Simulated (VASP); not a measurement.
PbSe, 2 atoms in the cell. Symmetry: I4/mmm, No. 139, tetragonal system. The conventional cell has a = 4.815 Å, b = 4.815 Å, c = 6.134 Å, α = 90.00°, β = 90.00°, γ = 90.00°. Within 4.0 Å of Pb (site symmetry 4/mmm) lie 6 Se at 3.07 to 3.40 Å. Se (site symmetry 4/mmm) has 6 Pb at 3.07 to 3.40 Å within 4.0 Å. 

```yaml
Program: VASP 6.6.1
Task: single point
Functional: PBE
Dispersion: D3(BJ)
Potentials_or_basis: VASP PAW PBE potentials, release 64 (Pb_d, Se)
Cutoff: 520 eV
k_mesh: 10 × 10 × 10
Occupations: gaussian, width 0.03 eV
Spin: no spin polarisation
Dipole_correction: no
Further_INCAR_settings: ALGO = Normal; EDIFF = 1e-06; NBANDS = 17
```

Potentials or basis: VASP PAW PBE potentials, release 64 (Pb_d, Se).

Launch:

```bash
$ cat potpaw_PBE.64/Pb_d/POTCAR potpaw_PBE.64/Se/POTCAR > POTCAR
$ mpirun -np 1 vasp_std > vasp.out
```

Hardware: 1 thread of Intel(R) Xeon(R) 6975P-C (Granite Rapids), with other jobs on the host.

**Question.** Estimate the wall time of this run.

**Answer.** It took 44 s on 1 thread of Intel(R) Xeon(R) 6975P-C (Granite Rapids), on a shared host, peak memory 0.29 GiB. Counts: scf iterations 12, k points 102.
